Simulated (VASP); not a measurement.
# Co2PtO4 in VASP: a series of runs

Co2PtO4 is run at these levels: PBEsol; tasks: single point.

All numbers are computed with VASP 6.6.1; they aren't measurements. Logs are shortened: lines on timing, memory, paths and dates and some standing lists are left out, and cuts for length are marked.

## 1. The cell of the first run

The cell holds a slab with vacuum, 7 atoms: a = 2.810 Å, b = 2.810 Å, c = 22.825 Å, α = 90.00°, β = 90.00°, γ = 120.00°.

## 2. Single point, PBEsol

File INCAR:

```
ALGO     = Normal         # electronic algorithm
DIPOL    = 0.5 0.5 0.500
EDIFF    = 1E-7           # SCF threshold, eV
ENCUT    = 520            # plane-wave cutoff, eV
GGA      = PS             # functional
IDIPOL   = 3            
ISIF     = 2              # what is computed and relaxed
ISMEAR   = 0              # smearing method
LASPH    = True           # aspherical terms in the spheres
LCHARG   = True           # write CHGCAR
LDIPOL   = True         
LELF     = True           # ELF
LREAL    = False          # projectors in reciprocal space
LVACPOTAV= True         
LVHAR    = True         
LWAVE    = False          # write WAVECAR
NBANDS   = 35             # bands
NELM     = 100            # most SCF steps
PREC     = Accurate       # precision mode
SIGMA    = 0.1            # smearing width, eV
```

File KPOINTS:

```
k-points
0
Gamma
  12 12 1
```

File POSCAR:

```
Co2PtO4
1.0
    2.8101831225      0.0000000000      0.0000000000
   -1.4050915613      2.4336899734      0.0000000000
    0.0000000000      0.0000000000     22.8253249521
O Co Pt
4 2 1
Direct
    0.0000000000      0.0000000000      0.3285823977
    0.6666666667      0.3333333333      0.4129821504
    0.6666666667      0.3333333333      0.5870178496
    0.3333333333      0.6666666667      0.6714176023
    0.3333333333      0.6666666667      0.3707822740
    0.0000000000      0.0000000000      0.6292177260
    0.6666666667      0.3333333333      0.5000000000
```

Potentials or basis: VASP PAW PBE potentials, release 64 (O, Co, Pt).

Launch:

```console
$ cat potpaw_PBE.64/O/POTCAR potpaw_PBE.64/Co/POTCAR potpaw_PBE.64/Pt/POTCAR > POTCAR
$ mpirun -np 1 vasp_std > vasp.out
```

OUTCAR:

```text
EDIFF = 1E-7
   ENCUT = 520
   GGA = PS
   ISIF = 2
   ISMEAR = 0
   LASPH = True
   LREAL = False
   NELM = 100
   PREC = Accurate

 ion  position               nearest neighbor table
   1  0.000  0.000  0.329-   5 1.89   5 1.89   5 1.89
   2  0.667  0.333  0.413-   5 1.89   5 1.89   5 1.89   7 1.99
   3  0.667  0.333  0.587-   6 1.89   6 1.89   6 1.89   7 1.99
   4  0.333  0.667  0.671-   6 1.89   6 1.89   6 1.89
   5  0.333  0.667  0.371-   1 1.89   1 1.89   1 1.89   2 1.89   2 1.89   2 1.89
   6  0.000  0.000  0.629-   4 1.89   4 1.89   4 1.89   3 1.89   3 1.89   3 1.89
   7  0.667  0.333  0.500-   2 1.99   3 1.99

  LATTYP: Found a hexagonal cell.
 ALAT       =     2.8101831225
 C/A-ratio  =     8.1223621227

  Lattice vectors:

 A1 = (   2.8101831225,   0.0000000000,   0.0000000000)
 A2 = (  -1.4050915613,   2.4336899734,   0.0000000000)
 A3 = (   0.0000000000,   0.0000000000,  22.8253249521)

Analysis of symmetry for initial positions (statically):
=====================================================================
 Subroutine PRICEL returns:
 Original cell was already a primitive cell.

 Routine SETGRP: Setting up the symmetry group for a
 hexagonal supercell.

 Subroutine GETGRP returns: Found 12 space group operations
 (whereof  6 operations were pure point group operations)
 out of a pool of 24 trial point group operations.

The static configuration has the point symmetry C_3v.
 The point group associated with its full space group is D_3d.

Analysis of symmetry for dynamics (positions and initial velocities):
=====================================================================
 Subroutine PRICEL returns:
 Original cell was already a primitive cell.

 Routine SETGRP: Setting up the symmetry group for a
 hexagonal supercell.

 Subroutine GETGRP returns: Found 12 space group operations
 (whereof  6 operations were pure point group operations)
 out of a pool of 24 trial point group operations.

The dynamic configuration has the point symmetry C_3v.
 The point group associated with its full space group is D_3d.

 Subroutine INISYM returns: Found 12 space group operations
 (whereof  6 operations are pure point group operations),
 and found     1 'primitive' translations

----------------------------------------------------------------------------------------

                                     Primitive cell

  volume of cell :     156.1050

  direct lattice vectors                    reciprocal lattice vectors
     2.810183122  0.000000000  0.000000000     0.355848696  0.205449341  0.000000000
    -1.405091561  2.433689973  0.000000000     0.000000000  0.410898681  0.000000000
     0.000000000  0.000000000 22.825324952     0.000000000  0.000000000  0.043810986

  length of vectors
     2.810183122  2.810183123 22.825324952     0.410898681  0.410898681  0.043810986

  position of ions in fractional coordinates (direct lattice)
     0.000000000  0.000000000  0.328582398
     0.666666667  0.333333333  0.412982150
     0.666666667  0.333333333  0.587017850
     0.333333333  0.666666667  0.671417602
     0.333333333  0.666666667  0.370782274
     0.000000000  0.000000000  0.629217726
     0.666666667  0.333333333  0.500000000

  ion indices of the primitive-cell ions
   primitive index   ion index
                 1           1
                 2           2
                 3           3
                 4           4
                 5           5
                 6           6
                 7           7

----------------------------------------------------------------------------------------

 KPOINTS: k-points

Automatic generation of k-mesh.
 Grid dimensions read from file:
 generate k-points for:   12   12    1

 Generating k-lattice:

  Cartesian coordinates                     Fractional coordinates (reciprocal lattice)
     0.029654058  0.017120778  0.000000000     0.083333333  0.000000000  0.000000000
     0.000000000  0.034241557  0.000000000     0.000000000  0.083333333  0.000000000
     0.000000000  0.000000000  0.043810986     0.000000000  0.000000000  1.000000000

  Length of vectors
     0.034241557  0.034241557  0.043810986

  Shift w.r.t. Gamma in fractional coordinates (k-lattice)
     0.000000000  0.000000000  0.000000000

 Subroutine IBZKPT returns following result:
 ===========================================

 Found     19 irreducible k-points:

 Following reciprocal coordinates:
            Coordinates               Weight
  0.000000  0.000000  0.000000      1.000000
  0.083333  0.000000  0.000000      6.000000
  0.166667  0.000000  0.000000      6.000000
  0.250000  0.000000  0.000000      6.000000
  0.333333  0.000000  0.000000      6.000000
  0.416667  0.000000  0.000000      6.000000
[... 11 lines left out ...]
  0.333333  0.250000  0.000000     12.000000
  0.333333  0.333333  0.000000      2.000000
   k-points           NKPTS =     19   k-points in BZ     NKDIM =     19   number of bands    NBANDS=     35
   number of dos      NEDOS =    301   number of ions     NIONS =      7
   total plane-waves  NPLWV = 103680
   dimension x,y,z NGX =    24 NGY =   24 NGZ =  180
   dimension x,y,z NGXF=    48 NGYF=   48 NGZF=  360
   ions per type =               4   2   1
   NGX,Y,Z   is equivalent  to a cutoff of  14.20, 14.20, 13.11 a.u.
   NGXF,Y,Z  is equivalent  to a cutoff of  28.40, 28.40, 26.22 a.u.
 SYSTEM =  unknown system
   PREC   = accura    normal or accurate (medium, high low for compatibility)
   ISTART =      0    job   : 0-new  1-cont  2-samecut
   ICHARG =      2    charge: 1-file 2-atom 10-const
   ISPIN  =      1    spin polarized calculation?
   LNONCOLLINEAR =      F non collinear calculations
   LSORBIT =      F    spin-orbit coupling
   LASPH  =      T    aspherical Exc in radial PAW
   ENCUT  =  520.0 eV  38.22 Ry    6.18 a.u.   5.23  5.23 42.44*2*pi/ulx,y,z
   NELM   =    100;   NELMIN=  2; NELMDL= -5     # of ELM steps
   EDIFF  = 0.1E-06   stopping-criterion for ELM
   LREAL  =      F    real-space projection
   EDIFFG = 0.1E-05   stopping-criterion for IOM
   NSW    =      0    number of steps for IOM
   IBRION =     -1    ionic relax: 0-MD 1-quasi-New 2-CG
   NFREE  =      0    steps in history (QN), initial steepest desc. (CG)
   ISIF   =      2    stress and relaxation
   ISYM   =      2    0-nonsym 1-usesym 2-fastsym
   POTIM  = 0.5000    time-step for ionic-motion
   TEBEG  =    0.0;   TEEND  =   0.0 temperature during run
   PSTRESS=    0.0 pullay stress
   NELECT =      52.0000    total number of electrons
   NUPDOWN=      -1.0000    fix difference up-down
   EMIN   =  10.00;   EMAX   =-10.00  energy-range for DOS
   EFERMI =   0.00;   METHOD = LEGACY
   ISMEAR =     0;   SIGMA  =   0.10  broadening in eV -4-tet -1-fermi 0-gaus
   EFERMI_NEDOS =   21; number of points for ismear=-14 and -15
   IALGO  =     38    algorithm
   IMIX   =      4    mixing-type and parameters
     AMIX     =   0.40;   BMIX     =  1.00
     AMIX_MAG =   1.60;   BMIX_MAG =  1.00
  volume/ion in A,a.u.               =      22.30       150.49
  Fermi-wavevector in a.u.,A,eV,Ry     =   1.134846  2.144548 17.522615  1.287876
  Thomas-Fermi vector in A             =   2.271550
   LORBIT       =      0    0 simple, 1 ext, 2 COOP (PROOUT), +10 PAW based schemes
   GGA     = PS    functional components
   LHFCALC =     F    Hartree Fock is set to
   AEXX    =    0.0000 exact exchange contribution
   IVDW    =     0    specifies the selected vdW correction
   LEPSILON=     F    determine dielectric tensor
   LRPA    =     F    only Hartree local field effects (RPA)
 non-spin polarized calculation
 Gauss-broadening in eV      SIGMA  =   0.10
  energy-cutoff  :      520.00
  volume of cell :      156.11
 maximum number of plane-waves:      4228
 NGX is ok and might be reduce to    24
   NGX = 11   NGY = 11   NGZ = 85

 dipolmoment           0.000000      0.000000      0.000000 electrons x Angstroem

 number of electron      51.9999997 magnetization

 dipolmoment           0.000000      0.000000     -0.000000 electrons x Angstroem

 Free energy of the ion-electron system (eV)
  ---------------------------------------------------
  ext. energy  EPLUGINS =         0.00000000
  ---------------------------------------------------
  free energy    TOTEN  =       -49.59851567 eV

  energy without entropy =      -49.55677012  energy(sigma->0) =      -49.57764289

 E-fermi :  -1.3653     XC(G=0):  -5.9175

 val. band max:       -1.3822739801   @ k =   0.1667   0.0833   0.0000
 cond. band min:      -1.3637744773   @ k =   0.1667   0.1667   0.0000
 fundamental gap:      0.0184995028
 Fermi energy:        -1.3652605304

 k-point     1 :       0.0000    0.0000    0.0000
  band No.  band energies     occupation
      1     -22.0737      2.00000
      2     -21.8237      2.00000
      3     -19.4743      2.00000
      4     -19.3650      2.00000
      5      -9.8048      2.00000
      6      -8.5516      2.00000
[... 27 lines left out ...]
     34       5.9303      0.00000
     35       6.0539      0.00000

 k-point     2 :       0.0833    0.0000    0.0000
  band No.  band energies     occupation
      1     -21.9992      2.00000
      2     -21.7461      2.00000
      3     -19.4539      2.00000
      4     -19.3512      2.00000
      5      -9.7474      2.00000
      6      -8.3635      2.00000
[... 27 lines left out ...]
     34       6.1122      0.00000
     35       6.2458      0.00000

 k-point     3 :       0.1667    0.0000    0.0000
  band No.  band energies     occupation
      1     -21.7917      2.00000
      2     -21.5293      2.00000
      3     -19.3959      2.00000
      4     -19.3120      2.00000
      5      -9.6233      2.00000
      6      -8.1780      2.00000
[... 27 lines left out ...]
     34       6.6410      0.00000
     35       6.7827      0.00000
[... 533 lines left out ...]
 k-point    18 :       0.3333    0.2500    0.0000
  band No.  band energies     occupation
      1     -20.8163      2.00000
      2     -20.4954      2.00000
      3     -18.9942      2.00000
      4     -18.9934      2.00000
      5      -9.0585      2.00000
      6      -8.7378      2.00000
[... 27 lines left out ...]
     34       8.6551      0.00000
     35      10.9080      0.00000

 k-point    19 :       0.3333    0.3333    0.0000
  band No.  band energies     occupation
      1     -20.7833      2.00000
      2     -20.4619      2.00000
      3     -18.9658      2.00000
      4     -18.9658      2.00000
      5      -8.9980      2.00000
      6      -8.4393      2.00000
[... 27 lines left out ...]
     34       6.7702      0.00000
     35      11.7955      0.00000

------------------------ aborting loop because EDIFF is reached ----------------------------------------

  FORCE on cell =-STRESS in cart. coord.  units (eV):
  Direction    XX          YY          ZZ          XY          YZ          ZX
  --------------------------------------------------------------------------------------
  -------------------------------------------------------------------------------------
  Total       -2.2642184     -2.2642184     -1.2300725      0.0000000      0.0000000     -0.0000000
  in kB      -23.2387122    -23.2387122    -12.6247986      0.0000000      0.0000000     -0.0000000
  external PRESSURE =     -19.7007410 kB  Pullay stress =       0.0000000 kB

 VOLUME and BASIS-vectors are now :
 -----------------------------------------------------------------------------
  energy-cutoff  :      520.00
  volume of cell :      156.11
      direct lattice vectors                 reciprocal lattice vectors
     2.810183122  0.000000000  0.000000000     0.355848696  0.205449341  0.000000000
    -1.405091561  2.433689973  0.000000000     0.000000000  0.410898681  0.000000000
     0.000000000  0.000000000 22.825324952     0.000000000  0.000000000  0.043810986

 POSITION                                       TOTAL-FORCE (eV/Angst)
 -----------------------------------------------------------------------------------
      0.00000      0.00000      7.50000        -0.000000      0.000000      1.287465
      1.40509      0.81123      9.42645         0.000000      0.000000      0.158030
      1.40509      0.81123     13.39887        -0.000000     -0.000000     -0.158030
     -0.00000      1.62246     15.32532         0.000000     -0.000000     -1.287465
     -0.00000      1.62246      8.46323        -0.000000      0.000000     -1.624767
      0.00000      0.00000     14.36210         0.000000      0.000000      1.624767
      1.40509      0.81123     11.41266         0.000000      0.000000      0.000000
 -----------------------------------------------------------------------------------
    total drift:                               -0.000000      0.000000     -0.000000

  FREE ENERGIE OF THE ION-ELECTRON SYSTEM (eV)
  ---------------------------------------------------
  free  energy   TOTEN  =       -49.5985156658 eV

  energy  without entropy=      -49.5567701220  energy(sigma->0) =      -49.57764289

 vacuum level on the upper side and lower side of the slab         6.353         6.353
```

Wall time 4.2 min (1 thread of Intel Xeon 6975P-C, shared host); peak memory 0.37 GiB.

What came out:

```
Free energy            : -49.5985 eV
Largest force          : 1.625 eV/Å
Band gap on the k mesh : zero (band 26 reaches -1.35 eV, above the bottom of band 27 at -1.49 eV)
```

Forces in eV/Å, atoms in the order of the input:
```
O    0.000  0.000  1.287
O    0.000  0.000  0.158
O    0.000  0.000 -0.158
O    0.000  0.000 -1.287
Co   0.000  0.000 -1.625
Co   0.000  0.000  1.625
Pt   0.000  0.000  0.000
```

Levels at points of the mesh, in eV from the Fermi level:
| k point | band 22 | band 23 | band 24 | band 25 | band 26 | band 27 | band 28 | band 29 | band 30 | band 31 |
| --- | --- | --- | --- | --- | --- | --- | --- | --- | --- | --- |
| (0.00, 0.00, 0.00) | -1.30 | -1.30 | -0.67 | -0.67 | -0.09 | 0.02 | 2.41 | 2.41 | 2.58 | 2.58 |
| (0.50, 0.00, 0.00) | -0.69 | -0.69 | -0.36 | -0.34 | 0.01 | 0.95 | 1.81 | 2.24 | 2.43 | 2.44 |

Caveat: the PAW data sets were made with another functional, which shifts forces and pressure a little; spin-orbit coupling is left out, which moves the levels of the heavy elements; the run has no spin polarisation; semilocal functionals often make such compounds metallic where correlation or magnetic order opens a gap, which also shifts bond lengths. With open d or f shells a metallic result of PBEsol can be an artefact of self-interaction; +U or a hybrid may open a gap.

## 3. Single point, PBEsol

File INCAR:

```
SYSTEM = Co2PtO4
PREC = Accurate ; ENCUT = 520
EDIFF = 1E-6 ; ISMEAR = 0
SIGMA = 0.1 ; LREAL = .False.
LASPH = .True. ; NELM = 100
ALGO = Normal ; ISIF = 2
LWAVE = .False. ; LCHARG = .False.
LDIPOL = .True. ; IDIPOL = 3
DIPOL = 0.5 0.5 0.500 ; GGA = PS
NBANDS = 35
```

File KPOINTS:

```
Automatic mesh
0
Gamma
  12 12 1
  0 0 0
```

File POSCAR:

```
Co2PtO4
1.0
    2.8101831225      0.0000000000      0.0000000000
   -1.4050915613      2.4336899734      0.0000000000
    0.0000000000      0.0000000000     22.8253249521
O Co Pt
4 2 1
Direct
    0.0000000000      0.0000000000      0.3307315234
    0.6666666667      0.3333333333      0.4129111604
    0.6666666667      0.3333333333      0.5870880896
    0.3333333333      0.6666666667      0.6692686280
    0.3333333333      0.6666666667      0.3692411513
    0.0000000000      0.0000000000      0.6307598087
    0.6666666667      0.3333333333      0.4999996385
```

Potentials or basis: VASP PAW PBE potentials, release 64 (O, Co, Pt).

Launch:

```console
$ cat potpaw_PBE.64/O/POTCAR potpaw_PBE.64/Co/POTCAR potpaw_PBE.64/Pt/POTCAR > POTCAR
$ mpirun -np 1 vasp_std > vasp.out
```

It took 5 min on 1 thread of Intel Xeon 6975P-C, shared host; peak memory 0.37 GiB.

It converged, with:

```
Free energy            : -49.7198 eV
Largest force          : 0.045 eV/Å
Band gap on the k mesh : zero (band 26 reaches -1.05 eV, above the bottom of band 27 at -1.29 eV)
```

Forces in eV/Å, atoms in the order of the input:
```
O    0.000  0.000 -0.045
O    0.000  0.000 -0.005
O    0.000  0.000  0.005
O    0.000  0.000  0.045
Co   0.000  0.000  0.015
Co   0.000  0.000 -0.015
Pt   0.000  0.000  0.000
```

Levels at points of the mesh, in eV from the Fermi level:
| k point | band 22 | band 23 | band 24 | band 25 | band 26 | band 27 | band 28 | band 29 | band 30 | band 31 |
| --- | --- | --- | --- | --- | --- | --- | --- | --- | --- | --- |
| (0.00, 0.00, 0.00) | -1.42 | -1.42 | -0.69 | -0.69 | -0.04 | 0.03 | 2.44 | 2.44 | 2.60 | 2.60 |
| (0.50, 0.00, 0.00) | -0.85 | -0.85 | -0.46 | -0.46 | 0.00 | 0.77 | 1.66 | 2.19 | 2.40 | 2.41 |

Caveat: the PAW data sets were made with another functional, which shifts forces and pressure a little; spin-orbit coupling is left out, which moves the levels of the heavy elements; the run has no spin polarisation; semilocal functionals often make such compounds metallic where correlation or magnetic order opens a gap, which also shifts bond lengths. Spin polarisation is off, so any magnetic state and its effect on volume and gap are missing.

## 4. Single point, PBEsol

File INCAR:

```
SYSTEM = Co2PtO4
ALGO = Normal ; DIPOL = 0.5 0.5 0.500
EDIFF = 1E-6 ; ENCUT = 520
GGA = PS ; IDIPOL = 3
ISIF = 2 ; ISMEAR = 0
LASPH = .TRUE. ; LCHARG = .FALSE.
LDIPOL = .TRUE. ; LREAL = .FALSE.
LWAVE = .FALSE. ; NBANDS = 35
NELM = 80 ; PREC = Accurate
SIGMA = 0.1
```

File KPOINTS:

```
k-points
0
G
  12 12 1
  0 0 0
```

File POSCAR:

```
Co2PtO4
1.0
    2.8101831225      0.0000000000      0.0000000000
   -1.4050915613      2.4336899734      0.0000000000
    0.0000000000      0.0000000000     22.8253249521
O Co Pt
4 2 1
Direct
    0.0000000000      0.0000000000      0.3285823977
    0.6666666667      0.3333333333      0.4129821504
    0.6666666667      0.3333333333      0.5870178496
    0.3333333333      0.6666666667      0.6714176023
    0.3333333333      0.6666666667      0.3707822740
    0.0000000000      0.0000000000      0.6292177260
    0.6666666667      0.3333333333      0.5000000000
```

Launch:

```console
$ cat potpaw_PBE.64/O/POTCAR potpaw_PBE.64/Co/POTCAR potpaw_PBE.64/Pt/POTCAR > POTCAR
$ mpirun -np 1 vasp_std > vasp.out
```

Wall time 3.5 min (1 thread of Intel Xeon 6975P-C, shared host); peak memory 0.37 GiB.

The run converged. Its results:

```
Free energy            : -49.5985 eV
Largest force          : 1.625 eV/Å
Band gap on the k mesh : zero (band 26 reaches -1.35 eV, above the bottom of band 27 at -1.49 eV)
```

Forces in eV/Å, atoms in the order of the input:
```
O    0.000  0.000  1.288
O    0.000  0.000  0.158
O    0.000  0.000 -0.158
O    0.000  0.000 -1.288
Co   0.000  0.000 -1.625
Co   0.000  0.000  1.625
Pt   0.000  0.000  0.000
```

Levels at points of the mesh, in eV from the Fermi level:
| k point | band 23 | band 24 | band 25 | band 26 | band 27 | band 28 | band 29 | band 30 |
| --- | --- | --- | --- | --- | --- | --- | --- | --- |
| (0.00, 0.00, 0.00) | -1.30 | -0.67 | -0.67 | -0.09 | 0.02 | 2.41 | 2.41 | 2.58 |
| (0.50, 0.00, 0.00) | -0.69 | -0.36 | -0.34 | 0.01 | 0.95 | 1.81 | 2.24 | 2.43 |

Caveat: the PAW data sets were made with another functional, which shifts forces and pressure a little; spin-orbit coupling is left out, which moves the levels of the heavy elements; the run has no spin polarisation; semilocal functionals often make such compounds metallic where correlation or magnetic order opens a gap, which also shifts bond lengths.
